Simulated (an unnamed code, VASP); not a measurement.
# LiF: VASP beside the unnamed code

Contents of INCAR:

```
SYSTEM = LiF
PREC = Accurate
ENCUT = 750
EDIFF = 1E-7
ISMEAR = 0
SIGMA = 0.02
LREAL = .False.
LASPH = .True.
NELM = 120
ALGO = Normal
ISIF = 3
LWAVE = .False.
LCHARG = .False.
IBRION = 2
NSW = 100
EDIFFG = -0.002
GGA_COMPAT = .False.
NELMIN = 4
```

The input KPOINTS:

```
regular mesh
0
Gamma
  10 10 10
  0 0 0
```

Contents of POSCAR:

```
LiF
1.0
    0.0000000000      1.9538102033      1.9538102033
    1.9538102033      0.0000000000      1.9538102033
    1.9538102033      1.9538102033      0.0000000000
Li F
1 1
Direct
    0.0000000000      0.0000000000      0.0000000000
    0.5000000000      0.5000000000      0.5000000000
```

Input for the unnamed code:

```yaml
crystal:
  lattice:
    - [0.0, 1.9538102033, 1.9538102033]
    - [1.9538102033, 0.0, 1.9538102033]
    - [1.9538102033, 1.9538102033, 0.0]
  atoms:
    - { symbol: Li, position: [0.0, 0.0, 0.0] }
    - { symbol: F, position: [0.5, 0.5, 0.5] }
basis:
  ecutwfc: 420
kpoints:
  mp_grid: { grid: [10, 10, 10] }
hamiltonian:
  xc: lda
  pseudopotentials: { kind: paw, paw: { folder: soft_1 } }
scf:
  occupations: { method: gaussian, width: 0.02 }
output:
  forces: true
  stress: true
  eigenvalues: true
relax:
  adjacent_minimum: "off"
  f_tol: 0.002
  max_steps: 80
  cell: { stress_tol: 0.02 }
```

Alike in both runs: task relaxation of cell and atoms; functional LDA; k mesh 10 × 10 × 10; occupations gaussian, width 0.02 eV; no spin polarisation.

|  | VASP | unnamed code |
| --- | --- | --- |
| version | VASP 6.6.1 | unnamed code |
| potentials or method | VASP PAW LDA potentials, release 64 (Li_sv, F) | scalar-relativistic, plane waves, PAW |
| plane-wave cutoff (eV) | 750 | 420 |
| valence electrons in the cell | 10 | 10 |

VASP gave:

| Quantity | Value |
| --- | --- |
| gap on the k mesh at the Fermi level, each at its own relaxed structure (eV) | 9.74 |
| relaxed volume (Å³/atom) | 7.42 |
| relaxed length of the cell vector where the two differ most in proportion (Å) | 2.758 |

**Question.** Estimate the unnamed code's values.

**Answer.** gap on the k mesh at the Fermi level, each at its own relaxed structure (eV): 9.71; relaxed volume (Å³/atom): 7.46; relaxed length of the cell vector where the two differ most in proportion (Å): 2.763.

The unnamed code warns that its potentials were made for another functional, while VASP's fit it. LDA's correlation is that of Perdew and Zunger in VASP and of Perdew and Wang (1992) in the unnamed code.

Cost of the runs:

- unnamed code: 1.8 s of wall time on 2 threads of an Arm Neoverse V1, started by `dft run input.yaml --threads 2 --pin off --max-ram 5120MiB --backend cpu --events-out ev --progress --plain --runs-dir out`.

Each time is that of a single run on a host shared with other jobs, which can slow it. The unnamed code's time covers its whole relaxation, of 5 steps. The unnamed code was a development build.
